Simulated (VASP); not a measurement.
Wanted: the native input for a VASP 6.6.1 run.

```
Task                   : single point
Functional             : LDA
Potentials or basis    : VASP PAW LDA potentials, release 64 (Te, Pb_d)
Cutoff                 : 500 eV
k mesh                 : 6 × 6 × 6
Occupations            : gaussian, width 0.01 eV
Spin                   : no spin polarisation
Dipole correction      : no
Further INCAR settings : ALGO = Normal; EDIFF = 1e-06; NBANDS = 17
```

The structure of TePb lies in POSCAR:

```
TePb
1.0
    3.2068667260      3.2068667260      0.0000000000
   -3.2068667260      3.2068667260      0.0000000000
    0.0000000000      3.2068667260      3.1892345173
Te Pb
1 1
Direct
    0.5000000000      0.5000000000      0.0000000000
    0.0000000000      0.0000000000      0.0000000000
```

This cell differs from its parent crystal: in-plane strain +0.005, then relaxed in part.

The input as run:

INCAR

```
SYSTEM = TePb
PREC = Accurate ; ENCUT = 500
EDIFF = 1E-6 ; ISMEAR = 0
SIGMA = 0.01 ; LREAL = .False.
LASPH = .True. ; NELM = 120
ALGO = Normal ; ISIF = 2
LWAVE = .False. ; LCHARG = .False.
GGA = CA ; NBANDS = 17
GGA_COMPAT = .False.
```

KPOINTS

```
Automatic mesh
0
Gamma
  6 6 6
  0 0 0
```

Potentials or basis: VASP PAW LDA potentials, release 64 (Te, Pb_d).

The run is started by

```bash
$ cat potpaw_LDA.64/Te/POTCAR potpaw_LDA.64/Pb_d/POTCAR > POTCAR
$ mpirun -np 1 vasp_std > vasp.out
```

It gave:

```json
{
  "Pressure": "-0.4 GPa",
  "Band gap on the k mesh": "0.57 eV"
}
```

Caveat: the cell differs from its parent crystal (in-plane strain +0.005, then relaxed in part); spin-orbit coupling is left out, which moves the levels of the heavy elements.

Wall time 42 s on 1 thread of AMD EPYC 7R43 64-Core Processor (Zen 3), on a shared host, peak memory 0.16 GiB.
